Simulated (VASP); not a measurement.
# TiCo2 (Fd-3m) in VASP: vibrations by perturbation theory with LDA

Aim: the vibrations by perturbation theory of TiCo2 with LDA.

Program: VASP 6.6.1. These are calculated values, not measurements. Logs are shortened: lines on timing, memory, paths and dates and some standing lists are left out, and cuts for length are marked.

## 1. The cell of the first run

Symmetry: Fd-3m, No. 227, cubic system. The conventional cell has a = 6.445 Å, b = 6.445 Å, c = 6.445 Å, α = 90.00°, β = 90.00°, γ = 90.00°. Ti (site symmetry -43m) has 12 Co at 2.67 Å and 4 Ti at 2.79 Å within 3.5 Å. Co (site symmetry -3m) has 6 Co at 2.28 Å and 6 Ti at 2.67 Å within 3.0 Å.

## 2. Vibrations by perturbation theory, LDA

Input file INCAR:

```
PREC = Accurate
ENCUT = 520
EDIFF = 1E-8
ISMEAR = -1
SIGMA = 0.15
LREAL = False
LASPH = True
NELM = 60
ALGO = Normal
ISIF = 2
LWAVE = False
LCHARG = False
IBRION = 8
NSW = 1
```

Input file KPOINTS:

```
regular mesh
0
Gamma
  10 10 10
```

Input file POSCAR:

```
TiCo2
1.0
    0.0000000000      3.2223826638      3.2223826638
    3.2223826638      0.0000000000      3.2223826638
    3.2223826638      3.2223826638      0.0000000000
Ti Co
2 4
Direct
    0.5000000000      0.5000000000      0.5000000000
    0.7500000000      0.7500000000      0.7500000000
    0.1250000000      0.1250000000      0.1250000000
    0.6250000000      0.1250000000      0.1250000000
    0.1250000000      0.1250000000      0.6250000000
    0.1250000000      0.6250000000      0.1250000000
```

Potentials or basis: VASP PAW LDA potentials, release 64 (Ti_sv, Co).

On the command line:

```
$ cat potpaw_LDA.64/Ti_sv/POTCAR potpaw_LDA.64/Co/POTCAR > POTCAR
$ mpirun -np 1 vasp_std > vasp.out
```

OUTCAR:

```text
PREC = Accurate
   ENCUT = 520
   EDIFF = 1E-8
   ISMEAR = -1
   LREAL = False
   LASPH = True
   NELM = 60
   ISIF = 2
   IBRION = 8
   NSW = 1

 ion  position               nearest neighbor table
   1  0.500  0.500  0.500-   3 2.67   5 2.67   6 2.67   3 2.67   4 2.67   5 2.67   3 2.67   4 2.67
                             6 2.67   4 2.67   5 2.67   6 2.67   2 2.79   2 2.79   2 2.79   2 2.79
   2  0.750  0.750  0.750-   4 2.67   5 2.67   6 2.67   3 2.67   4 2.67   6 2.67   3 2.67   4 2.67
                             5 2.67   3 2.67   5 2.67   6 2.67   1 2.79   1 2.79   1 2.79   1 2.79
   3  0.125  0.125  0.125-   4 2.28   5 2.28   6 2.28   5 2.28   6 2.28   4 2.28   1 2.67   2 2.67
                             1 2.67   2 2.67   1 2.67   2 2.67
   4  0.625  0.125  0.125-   3 2.28   5 2.28   6 2.28   3 2.28   5 2.28   6 2.28   2 2.67   1 2.67
                             1 2.67   2 2.67   2 2.67   1 2.67
   5  0.125  0.125  0.625-   3 2.28   3 2.28   4 2.28   6 2.28   6 2.28   4 2.28   1 2.67   2 2.67
                             1 2.67   2 2.67   1 2.67   2 2.67
   6  0.125  0.625  0.125-   3 2.28   5 2.28   3 2.28   4 2.28   5 2.28   4 2.28   2 2.67   1 2.67
                             2 2.67   2 2.67   1 2.67   1 2.67

  LATTYP: Found a face centered cubic cell.
 ALAT       =     6.4447653276

  Lattice vectors:

 A1 = (   0.0000000000,   3.2223826638,   3.2223826638)
 A2 = (   3.2223826638,   0.0000000000,   3.2223826638)
 A3 = (   3.2223826638,   3.2223826638,   0.0000000000)

Analysis of symmetry for initial positions (statically):
=====================================================================
 Subroutine PRICEL returns:
 Original cell was already a primitive cell.

 Routine SETGRP: Setting up the symmetry group for a
 face centered cubic supercell.

 Subroutine GETGRP returns: Found 48 space group operations
 (whereof 24 operations were pure point group operations)
 out of a pool of 48 trial point group operations.

The static configuration has the point symmetry T_d .
 The point group associated with its full space group is O_h .

Analysis of symmetry for dynamics (positions and initial velocities):
=====================================================================
 Subroutine PRICEL returns:
 Original cell was already a primitive cell.

 Routine SETGRP: Setting up the symmetry group for a
 face centered cubic supercell.

 Subroutine GETGRP returns: Found 48 space group operations
 (whereof 24 operations were pure point group operations)
 out of a pool of 48 trial point group operations.

The dynamic configuration has the point symmetry T_d .
 The point group associated with its full space group is O_h .

 Subroutine INISYM returns: Found 48 space group operations
 (whereof 24 operations are pure point group operations),
 and found     1 'primitive' translations

----------------------------------------------------------------------------------------

                                     Primitive cell

  volume of cell :      66.9208

  direct lattice vectors                    reciprocal lattice vectors
     0.000000000  3.222382664  3.222382664    -0.155164688  0.155164688  0.155164688
     3.222382664  0.000000000  3.222382664     0.155164688 -0.155164688  0.155164688
     3.222382664  3.222382664  0.000000000     0.155164688  0.155164688 -0.155164688

[... 137 lines left out ...]
  free energy    TOTEN  =       -52.36090609 eV

  energy without entropy =      -51.79029792  energy(sigma->0) =      -52.07560201

 E-fermi :  11.2174     XC(G=0): -13.7595

 val. band max:       11.2154702750   @ k =   0.5000   0.5000   0.0000
 cond. band min:      11.2191166614   @ k =   0.5000   0.4000   0.1000
 fundamental gap:      0.0036463863
 Fermi energy:        11.2174078896

 k-point     1 :       0.0000    0.0000    0.0000
  band No.  band energies     occupation
      1     -45.0302      2.00000
      2     -44.8914      2.00000
      3     -21.7595      2.00000
      4     -21.7595      2.00000
      5     -21.7595      2.00000
      6     -21.4843      2.00000
[... 925 lines left out ...]
     35      12.4270      0.00063
     36      13.0139      0.00001

 [... further k-points ...]
[... 5 lines left out ...]
  --------------------------------------------------------------------------------------
  -------------------------------------------------------------------------------------
  Total        2.2622701      2.2622701      2.2622701      0.0000000      0.0000000      0.0000000
  in kB       54.1618779     54.1618779     54.1618779      0.0000000      0.0000000      0.0000000
  external PRESSURE =      54.1618779 kB  Pullay stress =       0.0000000 kB

 VOLUME and BASIS-vectors are now :
 -----------------------------------------------------------------------------
  energy-cutoff  :      520.00
  volume of cell :       66.92
      direct lattice vectors                 reciprocal lattice vectors
     0.000000000  3.222382664  3.222382664    -0.155164688  0.155164688  0.155164688
     3.222382664  0.000000000  3.222382664     0.155164688 -0.155164688  0.155164688
     3.222382664  3.222382664  0.000000000     0.155164688  0.155164688 -0.155164688

 POSITION                                       TOTAL-FORCE (eV/Angst)
 -----------------------------------------------------------------------------------
      3.22238      3.22238      3.22238         0.000000      0.000000      0.000000
      4.83357      4.83357      4.83357        -0.000000     -0.000000     -0.000000
      0.80560      0.80560      0.80560         0.000000     -0.000000      0.000000
      0.80560      2.41679      2.41679         0.000000     -0.000000      0.000000
      2.41679      2.41679      0.80560         0.000000     -0.000000     -0.000000
      2.41679      0.80560      2.41679         0.000000     -0.000000     -0.000000
 -----------------------------------------------------------------------------------
    total drift:                                0.000000      0.000000      0.000000

  FREE ENERGIE OF THE ION-ELECTRON SYSTEM (eV)
  ---------------------------------------------------
  free  energy   TOTEN  =       -52.3609060932 eV

  energy  without entropy=      -51.7902979212  energy(sigma->0) =      -52.07560201

[... ionic steps 2 to 9 ...]

--------------------------------------- Ionic step       10  -------------------------------------------

 Free energy of the ion-electron system (eV)
  ---------------------------------------------------
  ---------------------------------------------------
  free energy    TOTEN  =        -0.17165625 eV

  energy without entropy =       -0.17165619

------------------------ aborting loop because EDIFF is reached ----------------------------------------

 INTERNAL STRAIN TENSOR  FOR ION    3  DIRECTION 1   (eV/Angst):
 -----------------------------------------------------------------------------
    -0.00206  0.00163  0.00163
     0.00165  0.00995  0.00797
     0.00165  0.00797  0.00995

 INTERNAL STRAIN TENSOR FOR ION    6 for displacements in x,y,z  (eV/Angst):
          X           Y           Z          XY          YZ          ZX
  --------------------------------------------------------------------------------
  x     0.00000     0.00000     0.00000     0.00000     0.00000     0.00000
  y    -0.00000    -0.00000    -0.00000     0.00000    -0.00000     0.00000
  z     0.00000     0.00000     0.00000     0.00000     0.00000    -0.00000

 SECOND DERIVATIVES (NOT SYMMETRIZED)
 ------------------------------------
               1X          1Y          1Z          2X          2Y          2Z          3X          3Y          3Z          4X          4Y          4Z          5X          5Y          5Z          6X          6Y          6Z
  1X    -7.721925    0.000000    0.000000    3.525701    0.000000    0.000000    1.049056   -0.631588   -0.631588    1.049056    0.631588    0.631588    1.049056   -0.631588    0.631588    1.049056    0.631588   -0.631588
  1Y     0.000000   -7.721925    0.000000    0.000000    3.525701    0.000000   -0.631588    1.049056   -0.631588    0.631588    1.049056   -0.631588   -0.631588    1.049056    0.631588    0.631588    1.049056    0.631588
  1Z     0.000000    0.000000   -7.721925    0.000000    0.000000    3.525701   -0.631588   -0.631588    1.049056    0.631588   -0.631588    1.049056    0.631588    0.631588    1.049056   -0.631588    0.631588    1.049056
  2X     3.525701    0.000000    0.000000   -7.721925    0.000000    0.000000    1.049056   -0.631588   -0.631588    1.049056    0.631588    0.631588    1.049056   -0.631588    0.631588    1.049056    0.631588   -0.631588
  2Y     0.000000    3.525701    0.000000    0.000000   -7.721925    0.000000   -0.631588    1.049056   -0.631588    0.631588    1.049056   -0.631588   -0.631588    1.049056    0.631588    0.631588    1.049056    0.631588
  2Z     0.000000    0.000000    3.525701    0.000000    0.000000   -7.721925   -0.631588   -0.631588    1.049056    0.631588   -0.631588    1.049056    0.631588    0.631588    1.049056   -0.631588    0.631588    1.049056
  3X     1.041712   -0.628860   -0.628860    1.041712   -0.628860   -0.628860  -11.059917   -4.536362   -4.536362   -0.007432   -0.420897   -0.420897    4.491963    5.794285    0.420695    4.491963    0.420695    5.794285
  3Y    -0.628860    1.041712   -0.628860   -0.628860    1.041712   -0.628860   -4.536362  -11.059917   -4.536362    0.420695    4.491963    5.794285    5.794285    4.491963    0.420695   -0.420897   -0.007432   -0.420897
  3Z    -0.628860   -0.628860    1.041712   -0.628860   -0.628860    1.041712   -4.536362   -4.536362  -11.059917    0.420695    5.794285    4.491963   -0.420897   -0.420897   -0.007432    5.794285    0.420695    4.491963
  4X     1.041712    0.628860    0.628860    1.041712    0.628860    0.628860   -0.007432    0.420897    0.420897  -11.059917    4.536362    4.536362    4.491963   -0.420695   -5.794285    4.491963   -5.794285   -0.420695
  4Y     0.628860    1.041712   -0.628860    0.628860    1.041712   -0.628860   -0.420695    4.491963    5.794285    4.536362  -11.059917   -4.536362    0.420897   -0.007432   -0.420897   -5.794285    4.491963    0.420695
  4Z     0.628860   -0.628860    1.041712    0.628860   -0.628860    1.041712   -0.420695    5.794285    4.491963    4.536362   -4.536362  -11.059917   -5.794285    0.420695    4.491963    0.420897   -0.420897   -0.007432
  5X     1.041712   -0.628860    0.628860    1.041712   -0.628860    0.628860    4.491963    5.794285   -0.420695    4.491963    0.420695   -5.794285  -11.059917   -4.536362    4.536362   -0.007432   -0.420897    0.420897
  5Y    -0.628860    1.041712    0.628860   -0.628860    1.041712    0.628860    5.794285    4.491963   -0.420695   -0.420897   -0.007432    0.420897   -4.536362  -11.059917    4.536362    0.420695    4.491963   -5.794285
  5Z     0.628860    0.628860    1.041712    0.628860    0.628860    1.041712    0.420897    0.420897   -0.007432   -5.794285   -0.420695    4.491963    4.536362    4.536362  -11.059917   -0.420695   -5.794285    4.491963
  6X     1.041712    0.628860   -0.628860    1.041712    0.628860   -0.628860    4.491963   -0.420695    5.794285    4.491963   -5.794285    0.420695   -0.007432    0.420897   -0.420897  -11.059917    4.536362   -4.536362
  6Y     0.628860    1.041712    0.628860    0.628860    1.041712    0.628860    0.420897   -0.007432    0.420897   -5.794285    4.491963   -0.420695   -0.420695    4.491963   -5.794285    4.536362  -11.059917    4.536362
  6Z    -0.628860    0.628860    1.041712   -0.628860    0.628860    1.041712    5.794285   -0.420695    4.491963   -0.420897    0.420897   -0.007432    0.420695   -5.794285    4.491963   -4.536362    4.536362  -11.059917

 Eigenvectors and eigenvalues of the dynamical matrix
 ----------------------------------------------------

   1 f  =   12.722349 THz    79.936874 2PiTHz  424.371870 cm-1    52.615382 meV
             X         Y         Z           dx          dy          dz
      3.222383  3.222383  3.222383    -0.000000    0.000000   -0.000000
      4.833574  4.833574  4.833574    -0.000000    0.000000   -0.000000
      0.805596  0.805596  0.805596    -0.288675   -0.288675   -0.288675
      0.805596  2.416787  2.416787    -0.288675    0.288675    0.288675
      2.416787  2.416787  0.805596     0.288675    0.288675   -0.288675
      2.416787  0.805596  2.416787     0.288675   -0.288675    0.288675
[... 145 lines left out ...]
  18 f/i=    0.704720 THz     4.427889 2PiTHz   23.506946 cm-1     2.914488 meV
             X         Y         Z           dx          dy          dz
      3.222383  3.222383  3.222383     0.000000   -0.000000   -0.000000
      4.833574  4.833574  4.833574     0.000000   -0.000000   -0.000000
      0.805596  0.805596  0.805596    -0.248784    0.241526    0.007258
      0.805596  2.416787  2.416787     0.248784   -0.251117    0.499901
      2.416787  2.416787  0.805596    -0.258375    0.251117   -0.007258
      2.416787  0.805596  2.416787     0.258375   -0.241526   -0.499901

--------------------------------------------------------------------------------------------------------

 ELASTIC MODULI CONTR FROM IONIC RELAXATION (kBar)
 Direction    XX          YY          ZZ          XY          YZ          ZX
 --------------------------------------------------------------------------------
 XX          -0.0000     -0.0000     -0.0000      0.0000      0.0000      0.0000
 YY          -0.0000     -0.0000     -0.0000      0.0000      0.0000     -0.0000
 ZZ          -0.0000     -0.0000     -0.0000     -0.0000      0.0000      0.0000
 XY           0.0000      0.0000      0.0000    -26.7488     -0.0000      0.0000
 YZ           0.0000      0.0000      0.0000     -0.0000    -26.7488     -0.0000
 ZX           0.0000     -0.0000      0.0000      0.0000     -0.0000    -26.7488
 --------------------------------------------------------------------------------
```

Wall time 1.7 h (1 thread of Oxide Virtual Turin-like, shared host); peak memory 1.2 GiB.

Results:

| Quantity | Value |
| --- | --- |
| Highest phonon frequency at Γ | 424 cm⁻¹ |
| Most unstable mode | 24i cm⁻¹ |

Phonon frequencies in cm⁻¹ (negative: imaginary):
```
              q point                                                        frequencies
(0.000, 0.000, 0.000)  -24 -24 -24 0 0 0 174 174 174 221 221 253 253 253 325 325 325 424
```

Caveat: the cell stands under pressure or tension, which shifts response properties; some modes are imaginary; the run has no spin polarisation. Spin polarisation is off, so any magnetic state and its effect on volume and gap are missing.
